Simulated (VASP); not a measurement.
# Ni (Im-3m) in VASP: a series of runs

Runs on Ni. Level: PBEsol. Tasks: single point, relaxation of cell and atoms.

Program: VASP 6.6.1. These are calculated values, not measurements. Logs are shortened: lines on timing, memory, paths and dates and some standing lists are left out, and cuts for length are marked.

**1. The cell of the first run**

Symmetry: Im-3m, No. 229, cubic system. Conventional cell: a = 2.788 Å, b = 2.788 Å, c = 2.788 Å, α = 90.00°, β = 90.00°, γ = 90.00°. Ni (site symmetry m-3m) has 14 Ni at 2.41 to 2.79 Å within 3.2 Å.

**2. Single point, PBEsol (volume scaled by 1.04)**

INCAR

```
SYSTEM = Ni
  ALGO = Normal
  EDIFF = 1E-7
  ENCUT = 520
  GGA = PS
  ISIF = 2
  ISMEAR = -1
  LASPH = .True.
  LCHARG = .False.
  LREAL = .False.
  LWAVE = .False.
  NBANDS = 11
  NELM = 60
  PREC = Accurate
  SIGMA = 0.1
```

KPOINTS

```
k-points
0
Gamma
  18 18 18
  0 0 0
```

POSCAR

```
Ni
1.0
   -1.3937746392      1.3937746392      1.3937746392
    1.3937746392     -1.3937746392      1.3937746392
    1.3937746392      1.3937746392     -1.3937746392
Ni
1
Direct
    0.0000000000      0.0000000000      0.0000000000
```

Potentials or basis: VASP PAW PBE potentials, release 64 (Ni).

On the command line:

```bash
> cat potpaw_PBE.64/Ni/POTCAR > POTCAR
> mpirun -np 1 vasp_std > vasp.out
```

OUTCAR:

```text
SYSTEM = Ni
   EDIFF = 1E-7
   ENCUT = 520
   GGA = PS
   ISIF = 2
   ISMEAR = -1
   LASPH = .True.
   LREAL = .False.
   NELM = 60
   PREC = Accurate

 ion  position               nearest neighbor table
   1  0.000  0.000  0.000-

  LATTYP: Found a body centered cubic cell.
 ALAT       =     2.7875492784

  Lattice vectors:

 A1 = (  -1.3937746392,   1.3937746392,   1.3937746392)
 A2 = (   1.3937746392,  -1.3937746392,   1.3937746392)
 A3 = (   1.3937746392,   1.3937746392,  -1.3937746392)

Analysis of symmetry for initial positions (statically):
=====================================================================
 Subroutine PRICEL returns:
 Original cell was already a primitive cell.

 Routine SETGRP: Setting up the symmetry group for a
 body centered cubic supercell.

 Subroutine GETGRP returns: Found 48 space group operations
 (whereof 48 operations were pure point group operations)
 out of a pool of 48 trial point group operations.

The static configuration has the point symmetry O_h .

Analysis of symmetry for dynamics (positions and initial velocities):
=====================================================================
 Subroutine PRICEL returns:
 Original cell was already a primitive cell.

 Routine SETGRP: Setting up the symmetry group for a
 body centered cubic supercell.

 Subroutine GETGRP returns: Found 48 space group operations
 (whereof 48 operations were pure point group operations)
 out of a pool of 48 trial point group operations.

The dynamic configuration has the point symmetry O_h .

 Subroutine INISYM returns: Found 48 space group operations
 (whereof 48 operations are pure point group operations),
 and found     1 'primitive' translations

----------------------------------------------------------------------------------------

                                     Primitive cell

  volume of cell :      10.8302

  direct lattice vectors                    reciprocal lattice vectors
    -1.393774639  1.393774639  1.393774639     0.000000000  0.358738053  0.358738053
     1.393774639 -1.393774639  1.393774639     0.358738053  0.000000000  0.358738053
     1.393774639  1.393774639 -1.393774639     0.358738053  0.358738053  0.000000000

  length of vectors
     2.414088489  2.414088489  2.414088489     0.507332219  0.507332219  0.507332219

  position of ions in fractional coordinates (direct lattice)
     0.000000000  0.000000000  0.000000000

  ion indices of the primitive-cell ions
   primitive index   ion index
                 1           1

----------------------------------------------------------------------------------------

 KPOINTS: k-points

Automatic generation of k-mesh.
 Grid dimensions read from file:
 generate k-points for:   18   18   18

 Generating k-lattice:

  Cartesian coordinates                     Fractional coordinates (reciprocal lattice)
     0.000000000  0.019929892  0.019929892     0.055555556  0.000000000  0.000000000
     0.019929892  0.000000000  0.019929892     0.000000000  0.055555556  0.000000000
     0.019929892  0.019929892  0.000000000     0.000000000  0.000000000  0.055555556

  Length of vectors
     0.028185123  0.028185123  0.028185123

  Shift w.r.t. Gamma in fractional coordinates (k-lattice)
     0.000000000  0.000000000  0.000000000

 Subroutine IBZKPT returns following result:
 ===========================================

 Found    195 irreducible k-points:

 Following reciprocal coordinates:
            Coordinates               Weight
  0.000000  0.000000  0.000000      1.000000
  0.055556  0.000000  0.000000     12.000000
  0.111111  0.000000  0.000000     12.000000
  0.166667  0.000000  0.000000     12.000000
  0.222222  0.000000  0.000000     12.000000
  0.277778  0.000000  0.000000     12.000000
[... 16 lines left out ...]
  0.333333  0.111111  0.000000     48.000000
  0.388889  0.111111  0.000000     48.000000
 [... further k-points ...]
   k-points           NKPTS =    195   k-points in BZ     NKDIM =    195   number of bands    NBANDS=     11
   number of dos      NEDOS =    301   number of ions     NIONS =      1
   total plane-waves  NPLWV =   5832
   dimension x,y,z NGX =    18 NGY =   18 NGZ =   18
   dimension x,y,z NGXF=    36 NGYF=   36 NGZF=   36
   ions per type =               1
   NGX,Y,Z   is equivalent  to a cutoff of  12.40, 12.40, 12.40 a.u.
   NGXF,Y,Z  is equivalent  to a cutoff of  24.79, 24.79, 24.79 a.u.
 SYSTEM =  Ni
   PREC   = accura    normal or accurate (medium, high low for compatibility)
   ISTART =      0    job   : 0-new  1-cont  2-samecut
   ICHARG =      2    charge: 1-file 2-atom 10-const
   ISPIN  =      1    spin polarized calculation?
   LNONCOLLINEAR =      F non collinear calculations
   LSORBIT =      F    spin-orbit coupling
   LASPH  =      T    aspherical Exc in radial PAW
   ENCUT  =  520.0 eV  38.22 Ry    6.18 a.u.   4.49  4.49  4.49*2*pi/ulx,y,z
   NELM   =     60;   NELMIN=  2; NELMDL= -5     # of ELM steps
   EDIFF  = 0.1E-06   stopping-criterion for ELM
   LREAL  =      F    real-space projection
   EDIFFG = 0.1E-05   stopping-criterion for IOM
   NSW    =      0    number of steps for IOM
   IBRION =     -1    ionic relax: 0-MD 1-quasi-New 2-CG
   NFREE  =      0    steps in history (QN), initial steepest desc. (CG)
   ISIF   =      2    stress and relaxation
   ISYM   =      2    0-nonsym 1-usesym 2-fastsym
   POTIM  = 0.5000    time-step for ionic-motion
   TEBEG  =    0.0;   TEEND  =   0.0 temperature during run
   PSTRESS=    0.0 pullay stress
   NELECT =      10.0000    total number of electrons
   NUPDOWN=      -1.0000    fix difference up-down
   EMIN   =  10.00;   EMAX   =-10.00  energy-range for DOS
   EFERMI =   0.00;   METHOD = LEGACY
   ISMEAR =    -1;   SIGMA  =   0.10  broadening in eV -4-tet -1-fermi 0-gaus
   EFERMI_NEDOS =   21; number of points for ismear=-14 and -15
   IALGO  =     38    algorithm
   IMIX   =      4    mixing-type and parameters
     AMIX     =   0.40;   BMIX     =  1.00
     AMIX_MAG =   1.60;   BMIX_MAG =  1.00
  volume/ion in A,a.u.               =      10.83        73.09
  Fermi-wavevector in a.u.,A,eV,Ry     =   1.594149  3.012505 34.576641  2.541311
  Thomas-Fermi vector in A             =   2.692268
   LORBIT       =      0    0 simple, 1 ext, 2 COOP (PROOUT), +10 PAW based schemes
   GGA     = PS    functional components
   LHFCALC =     F    Hartree Fock is set to
   AEXX    =    0.0000 exact exchange contribution
   IVDW    =     0    specifies the selected vdW correction
   LEPSILON=     F    determine dielectric tensor
   LRPA    =     F    only Hartree local field effects (RPA)
 non-spin polarized calculation
  energy-cutoff  :      520.00
  volume of cell :       10.83
 maximum number of plane-waves:       321
 NGX is ok and might be reduce to    18
   NGX =  9   NGY =  9   NGZ =  9

 number of electron      10.0000000 magnetization

 number of electron       9.9999990 magnetization

 Free energy of the ion-electron system (eV)
  ---------------------------------------------------
  ext. energy  EPLUGINS =         0.00000000
  ---------------------------------------------------
  free energy    TOTEN  =        -6.04670525 eV

  energy without entropy =       -5.97770209  energy(sigma->0) =       -6.01220367

 E-fermi :   9.0658     XC(G=0): -13.4585

 val. band max:        9.0569840417   @ k =  -0.3889   0.3889   0.1667
 cond. band min:       9.0695283023   @ k =  -0.4444  -0.4444   0.3333
 fundamental gap:      0.0125442606
 Fermi energy:         9.0658187162

 k-point     1 :       0.0000    0.0000    0.0000
  band No.  band energies     occupation
      1       0.1612      2.00000
      2       7.1407      2.00000
      3       7.1407      2.00000
      4       7.1407      2.00000
      5       8.4997      1.99306
      6       8.4997      1.99306
      7      35.5688      0.00000
      8      35.5688      0.00000
      9      35.5688      0.00000
     10      40.4995      0.00000
     11      40.4995      0.00000

 k-point     2 :       0.0556    0.0000    0.0000
  band No.  band energies     occupation
      1       0.2897      2.00000
      2       7.1103      2.00000
      3       7.1382      2.00000
      4       7.2002      2.00000
      5       8.4688      1.99491
      6       8.5021      1.99290
      7      34.5037      0.00000
      8      35.3299      0.00000
      9      35.3964      0.00000
     10      39.4724      0.00000
     11      39.7401      0.00000

 k-point     3 :       0.1111    0.0000    0.0000
  band No.  band energies     occupation
      1       0.6697      2.00000
      2       7.0233      2.00000
      3       7.1235      2.00000
      4       7.3742      2.00000
      5       8.3930      1.99761
      6       8.5097      1.99234
      7      32.0996      0.00000
      8      34.4800      0.00000
      9      34.9828      0.00000
     10      37.6678      0.00000
     11      38.4735      0.00000

 k-point     4 :       0.1667    0.0000    0.0000
  band No.  band energies     occupation
      1       1.2825      2.00000
      2       6.8919      2.00000
      3       7.0819      2.00000
      4       7.6491      2.00000
      5       8.3166      1.99889
      6       8.5237      1.99119
      7      29.2495      0.00000
      8      33.1852      0.00000
      9      34.4978      0.00000
     10      35.7222      0.00000
     11      37.6291      0.00000
[... 239 lines left out ...]
 k-point    22 :       0.2778    0.1111    0.0000
  band No.  band energies     occupation
      1       4.1389      2.00000
      2       6.4294      2.00000
      3       6.9132      2.00000
      4       8.2922      1.99913
      5       8.6731      1.96137
      6       9.2420      0.29310
      7      21.0591      0.00000
      8      26.5410      0.00000
      9      30.1282      0.00000
     10      35.0333      0.00000
     11      39.5398      0.00000

 k-point    23 :       0.3333    0.1111    0.0000
  band No.  band energies     occupation
      1       4.6555      2.00000
      2       6.3156      2.00000
      3       7.2824      2.00000
      4       8.3711      1.99808
      5       8.7438      1.92316
      6       9.8577      0.00073
      7      18.6457      0.00000
      8      25.8746      0.00000
      9      29.3205      0.00000
     10      34.8334      0.00000
     11      39.4784      0.00000

 k-point    24 :       0.3889    0.1111    0.0000
  band No.  band energies     occupation
      1       4.8509      2.00000
      2       6.2447      2.00000
      3       7.6916      2.00000
      4       8.4158      1.99700
      5       8.8557      1.78198
      6      10.5904      0.00000
      7      16.7136      0.00000
      8      25.4560      0.00000
      9      28.8171      0.00000
     10      34.7117      0.00000
     11      39.4426      0.00000

 [... further k-points ...]
[... 5 lines left out ...]
  --------------------------------------------------------------------------------------
  -------------------------------------------------------------------------------------
  Total       -0.5432614     -0.5432614     -0.5432614      0.0000000     -0.0000000      0.0000000
  in kB      -80.3677383    -80.3677383    -80.3677383      0.0000000     -0.0000000      0.0000000
  external PRESSURE =     -80.3677383 kB  Pullay stress =       0.0000000 kB

 VOLUME and BASIS-vectors are now :
 -----------------------------------------------------------------------------
  energy-cutoff  :      520.00
  volume of cell :       10.83
      direct lattice vectors                 reciprocal lattice vectors
    -1.393774639  1.393774639  1.393774639     0.000000000  0.358738053  0.358738053
     1.393774639 -1.393774639  1.393774639     0.358738053  0.000000000  0.358738053
     1.393774639  1.393774639 -1.393774639     0.358738053  0.358738053  0.000000000

 POSITION                                       TOTAL-FORCE (eV/Angst)
 -----------------------------------------------------------------------------------
      0.00000      0.00000      0.00000        -0.000000      0.000000     -0.000000
 -----------------------------------------------------------------------------------
    total drift:                                0.000000      0.000000      0.000000

  FREE ENERGIE OF THE ION-ELECTRON SYSTEM (eV)
  ---------------------------------------------------
  free  energy   TOTEN  =        -6.0467052503 eV

  energy  without entropy=       -5.9777020904  energy(sigma->0) =       -6.01220367
```

It took 8 s on 1 thread of Intel Xeon 6975P-C (Granite Rapids), shared host; peak memory 0.13 GiB.

What came out:

| Quantity | Value |
| --- | --- |
| Free energy | -6.0467 eV |
| Pressure | -8.0 GPa |
| Band gap on the k mesh | zero (band 5 reaches 9.44 eV, above the bottom of band 6 at 8.44 eV) |

Levels at points of the mesh, in eV from the Fermi level:
```csv
k point,band 1,band 2,band 3,band 4,band 5,band 6,band 7,band 8,band 9,band 10
"(0.00, 0.00, 0.00)",-8.90,-1.93,-1.93,-1.93,-0.57,-0.57,26.50,26.50,26.50,31.43
"(0.50, 0.00, 0.00)",-4.41,-2.88,-0.62,-0.41,0.28,0.38,6.72,19.16,20.15,23.94
"(0.50, 0.50, 0.50)",-3.98,-3.98,0.16,0.16,0.16,9.83,9.83,9.83,15.82,15.82
```

Caveat: the cell differs from its parent crystal (volume scaled by 1.04); the PAW data sets were made with another functional, which shifts forces and pressure a little; the run has no spin polarisation. Spin polarisation is off, so any magnetic state and its effect on volume and gap are missing.

**3. Single point, PBEsol (volume scaled by 1.08)**

INCAR

```
PREC = Accurate ; ENCUT = 520
EDIFF = 1E-7 ; ISMEAR = -1
SIGMA = 0.1 ; LREAL = F
LASPH = T ; NELM = 60
ALGO = Normal ; ISIF = 2
LWAVE = F ; LCHARG = F
GGA = PS ; NBANDS = 11
```

KPOINTS

```
regular mesh
0
Gamma
  18 18 18
```

POSCAR

```
Ni
1.0
   -1.4114192293      1.4114192293      1.4114192293
    1.4114192293     -1.4114192293      1.4114192293
    1.4114192293      1.4114192293     -1.4114192293
Ni
1
Direct
    0.0000000000      0.0000000000      0.0000000000
```

Potentials or basis: VASP PAW PBE potentials, release 64 (Ni).

On the command line:

```bash
> cat potpaw_PBE.64/Ni/POTCAR > POTCAR
> mpirun -np 1 vasp_std > vasp.out
```

Wall time 8.1 s (1 thread of Intel Xeon 6975P-C (Granite Rapids), shared host); peak memory 0.13 GiB.

Results (log left out):

| Quantity | Value |
| --- | --- |
| Free energy | -6.0173 eV |
| Pressure | -14.3 GPa |
| Band gap on the k mesh | zero (band 5 reaches 8.89 eV, above the bottom of band 6 at 7.95 eV) |

Levels at points of the mesh, in eV from the Fermi level:
| k point | band 2 | band 3 | band 4 | band 5 | band 6 | band 7 | band 8 | band 9 |
| --- | --- | --- | --- | --- | --- | --- | --- | --- |
| (0.00, 0.00, 0.00) | -1.82 | -1.82 | -1.82 | -0.54 | -0.54 | 26.11 | 26.11 | 26.11 |
| (0.50, 0.00, 0.00) | -2.72 | -0.59 | -0.39 | 0.33 | 0.36 | 6.44 | 18.82 | 19.60 |
| (0.50, 0.50, 0.50) | -3.76 | 0.14 | 0.14 | 0.14 | 9.61 | 9.61 | 9.61 | 15.46 |

Caveat: the cell differs from its parent crystal (volume scaled by 1.08); the PAW data sets were made with another functional, which shifts forces and pressure a little; the run has no spin polarisation.

**4. Single point, PBEsol (volume scaled by 1.12)**

INCAR

```
SYSTEM = Ni
ALGO     = Normal         ! electronic algorithm
EDIFF    = 1E-6           ! SCF threshold, eV
ENCUT    = 520            ! plane-wave cutoff, eV
GGA      = PS             ! functional
ISIF     = 2              ! what is computed and relaxed
ISMEAR   = -1             ! smearing method
LASPH    = .True.         ! aspherical terms in the spheres
LCHARG   = .False.        ! write CHGCAR
LREAL    = .False.        ! projectors in reciprocal space
LWAVE    = .False.        ! write WAVECAR
NBANDS   = 11             ! bands
NELM     = 100            ! most SCF steps
PREC     = Accurate       ! precision mode
SIGMA    = 0.1            ! smearing width, eV
```

KPOINTS

```
k-points
0
Gamma
  18 18 18
  0 0 0
```

POSCAR

```
Ni
1.0
   -1.4286333554      1.4286333554      1.4286333554
    1.4286333554     -1.4286333554      1.4286333554
    1.4286333554      1.4286333554     -1.4286333554
Ni
1
Direct
    0.0000000000      0.0000000000      0.0000000000
```

On the command line:

```bash
> cat potpaw_PBE.64/Ni/POTCAR > POTCAR
> mpirun -np 1 vasp_std > vasp.out
```

Run time: 8.2 s. Hardware: 1 thread of Intel Xeon 6975P-C (Granite Rapids), shared host; peak memory 0.13 GiB.

The run converged. Its results:

| Item | Value |
| --- | --- |
| Free energy | -5.9734 eV |
| Pressure | -19.2 GPa |
| Band gap on the k mesh | zero (band 5 reaches 8.39 eV, above the bottom of band 6 at 7.49 eV) |

Levels at points of the mesh, in eV from the Fermi level:
```tsv
k point	band 2	band 3	band 4	band 5	band 6	band 7	band 8	band 9
(0.00, 0.00, 0.00)	-1.73	-1.73	-1.73	-0.51	-0.51	25.73	25.73	25.73
(0.50, 0.00, 0.00)	-2.58	-0.56	-0.37	0.33	0.39	6.18	18.49	19.09
(0.50, 0.50, 0.50)	-3.56	0.13	0.13	0.13	9.40	9.40	9.40	15.12
```

Caveat: the cell differs from its parent crystal (volume scaled by 1.12); the PAW data sets were made with another functional, which shifts forces and pressure a little; the run has no spin polarisation.

**5. Relaxation of cell and atoms, PBEsol**

This run uses another cell than the first one, of 10.94 Å³/atom, 1.010 times its volume.

INCAR

```
SYSTEM = Ni
PREC     = Accurate       ! precision mode
ENCUT    = 600            ! plane-wave cutoff, eV
EDIFF    = 1E-7           ! SCF threshold, eV
ISMEAR   = -1             ! smearing method
SIGMA    = 0.1            ! smearing width, eV
LREAL    = .FALSE.        ! projectors in reciprocal space
LASPH    = .TRUE.         ! aspherical terms in the spheres
NELM     = 100            ! most SCF steps
ALGO     = Normal         ! electronic algorithm
ISIF     = 3              ! what is computed and relaxed
LWAVE    = .FALSE.        ! write WAVECAR
LCHARG   = .FALSE.        ! write CHGCAR
GGA      = PS             ! functional
IBRION   = 2              ! ionic algorithm
NSW      = 80             ! ionic steps
EDIFFG   = -0.01          ! ionic threshold
```

KPOINTS

```
regular mesh
0
G
  16 16 16
  0 0 0
```

POSCAR

```
Ni
1.0
   -1.3984527048      1.3984527048      1.3984527048
    1.3984527048     -1.3984527048      1.3984527048
    1.3984527048      1.3984527048     -1.3984527048
Ni
1
Direct
    0.0000000000      0.0000000000      0.0000000000
```

On the command line:

```bash
> cat potpaw_PBE.64/Ni/POTCAR > POTCAR
> mpirun -np 1 vasp_std > vasp.out
```

Wall time 15 s (1 thread of Intel Xeon 6975P-C (Granite Rapids), shared host); peak memory 0.14 GiB.

The run converged. Its results:

```yaml
Free_energy: -6.0567 eV
Relaxed_volume: 10.41 Å³/atom
Relaxed_cell: a = 2.383 Å, b = 2.383 Å, c = 2.383 Å, α = 109.47°, β = 109.47°, γ = 109.47°
Space_group_after_relaxing_to_0.05_Å: Im-3m (No. 229)
Energy_gained_by_relaxing: 17.3 meV/atom
Ionic_steps: 3
Pressure_after_relaxing: -0.1 GPa
Band_gap_on_the_k_mesh: zero (band 5 reaches 10.04 eV, above the bottom of band 6 at 8.97 eV)
```

Step by step:
| step | energy change (eV) | largest force (eV/Å) | pressure (GPa) | volume (Å³) |
| --- | --- | --- | --- | --- |
| 1 | 0.0000 | 0.0000 | -9.87 | 10.94 |
| 2 | 0.0013 | 0.0000 | 12.50 | 9.91 |
| 3 | -0.0173 | 0.0000 | -0.09 | 10.41 |

Final structure:
```cif
data_structure
_symmetry_space_group_name_H-M 'P 1'
_symmetry_Int_Tables_number 1
_cell_length_a 2.3826
_cell_length_b 2.3826
_cell_length_c 2.3826
_cell_angle_alpha 109.471
_cell_angle_beta 109.471
_cell_angle_gamma 109.471
_cell_volume 10.41
loop_
_atom_site_label
_atom_site_type_symbol
_atom_site_fract_x
_atom_site_fract_y
_atom_site_fract_z
_atom_site_occupancy
Ni1 Ni 0.00000 0.00000 0.00000 1
```

Levels at points of the mesh, in eV from the Fermi level:
| k point | band 1 | band 2 | band 3 | band 4 | band 5 | band 6 | band 7 | band 8 | band 9 |
| --- | --- | --- | --- | --- | --- | --- | --- | --- | --- |
| (0.00, 0.00, 0.00) | -9.18 | -2.04 | -2.04 | -2.04 | -0.60 | -0.60 | 26.91 | 26.91 | 26.91 |
| (0.50, 0.00, 0.00) | -4.64 | -3.05 | -0.65 | -0.43 | 0.22 | 0.41 | 7.03 | 19.51 | 20.74 |
| (0.50, 0.50, 0.50) | -4.22 | -4.22 | 0.17 | 0.17 | 0.17 | 10.08 | 10.08 | 10.08 | 16.21 |

Caveat: the PAW data sets were made with another functional, which shifts forces and pressure a little; the run has no spin polarisation. Spin polarisation is off, so any magnetic state and its effect on volume and gap are missing.

[end of part 1 of 2]
